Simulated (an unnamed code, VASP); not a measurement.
# Ge3As2 in VASP and in the unnamed code

The input INCAR:

```
SYSTEM = Ge3As2
PREC     = Accurate       ! precision mode
ENCUT    = 600            ! plane-wave cutoff, eV
EDIFF    = 1E-7           ! SCF threshold, eV
ISMEAR   = 0              ! smearing method
SIGMA    = 0.1            ! smearing width, eV
LREAL    = .FALSE.        ! projectors in reciprocal space
LASPH    = .TRUE.         ! aspherical terms in the spheres
NELM     = 60             ! most SCF steps
ALGO     = Normal         ! electronic algorithm
ISIF     = 3              ! what is computed and relaxed
LWAVE    = .FALSE.        ! write WAVECAR
LCHARG   = .FALSE.        ! write CHGCAR
GGA      = PE             ! functional
IBRION   = 2              ! ionic algorithm
NSW      = 90             ! ionic steps
EDIFFG   = -0.04          ! ionic threshold
```

The input KPOINTS:

```
Automatic mesh
0
G
  6 6 1
  0 0 0
```

Contents of POSCAR:

```
Ge3As2
1.0
    3.5956834500      0.0000000000      0.0000000000
   -1.7978417300      3.1139532100      0.0000000000
    0.0000000000      0.0000000000     16.7199280600
Ge As
6 4
Direct
    0.0000000000      0.0000000000      0.0000000000
    0.0000000000      0.0000000000      0.3333333300
    0.0000000000      0.0000000000      0.6666666700
    0.0000000000      0.0000000000      0.1666666700
    0.0000000000      0.0000000000      0.5000000000
    0.0000000000      0.0000000000      0.8333333300
    0.3333333300      0.6666666700      0.0833333300
    0.3333333300      0.6666666700      0.4166666700
    0.6666666700      0.3333333300      0.5833333300
    0.6666666700      0.3333333300      0.9166666700
```

Input for the unnamed code:

```yaml
crystal:
  lattice:
    - [3.59568345, 0.0, 0.0]
    - [-1.79784173, 3.11395321, 0.0]
    - [0.0, 0.0, 16.71992806]
  atoms:
    - { symbol: Ge, position: [0.0, 0.0, 0.0] }
    - { symbol: Ge, position: [0.0, 0.0, 0.33333333] }
    - { symbol: Ge, position: [0.0, 0.0, 0.66666667] }
    - { symbol: Ge, position: [0.0, 0.0, 0.16666667] }
    - { symbol: Ge, position: [0.0, 0.0, 0.5] }
    - { symbol: Ge, position: [0.0, 0.0, 0.83333333] }
    - { symbol: As, position: [0.33333333, 0.66666667, 0.08333333] }
    - { symbol: As, position: [0.33333333, 0.66666667, 0.41666667] }
    - { symbol: As, position: [0.66666667, 0.33333333, 0.58333333] }
    - { symbol: As, position: [0.66666667, 0.33333333, 0.91666667] }
basis:
  ecutwfc: 420
kpoints:
  mp_grid: { grid: [6, 6, 1] }
hamiltonian:
  xc: pbe
scf:
  occupations: { method: gaussian, width: 0.1 }
  lower_state_search: "off"
output:
  forces: true
  stress: true
  eigenvalues: true
relax:
  adjacent_minimum: "off"
  f_tol: 0.04
  max_steps: 70
  cell: { stress_tol: 0.4 }
```

Change from the starting cell: ordered vacancies on the anion sites of nickel arsenide (P6_3/mmc, No. 194).

Alike in both runs: task relaxation of cell and atoms; functional PBE; k mesh 6 × 6 × 1; occupations gaussian, width 0.1 eV; no spin polarisation.

```csv
,VASP,unnamed code
version,VASP 6.6.1,unnamed code
potentials or method,"VASP PAW PBE potentials, release 64 (Ge_d, As), cutoff 600 eV","scalar-relativistic, plane waves, PAW"
valence electrons in the cell,104,144
```

|  | VASP | unnamed code | unnamed code less VASP |
| --- | --- | --- | --- |
| gap on the k mesh at the Fermi level, each at its own relaxed structure (eV) | none | none | - |
| relaxed volume (Å³/atom) | 23.49 | 23.28 | -0.203 |
| relaxed length of the cell vector where the two differ most in proportion (Å) | 3.906 | 3.888 | -0.0179 |

A gap of «none» marks a metal or a gap that the smearing closes. VASP's potentials hold 104 valence electrons a cell and the unnamed code's 144, so a difference there can come from the potentials and not from the codes.

The k mesh is coarse, so the values compare programs but aren't converged. Noted on VASP's run: the volume moved by over 15 %.

Time and hardware:

|  | VASP | unnamed code |
| --- | --- | --- |
| wall time | not given | 57 s |
| run on | 1 core | 1 thread |
| processor | Intel Xeon 8259CL | Intel Xeon Platinum 8259CL (Skylake/Cascade Lake) |
| launch command | `mpirun -np 1 vasp_std > vasp.out` | `dft run input.yaml --threads 1 --pin off --max-ram 2048MiB --backend cpu --events-out ev --progress --plain --runs-dir out` |

Each run was timed once on a host shared with other jobs, which can slow it. The unnamed code's time covers its whole relaxation, of 7 steps. The unnamed code was a development build.
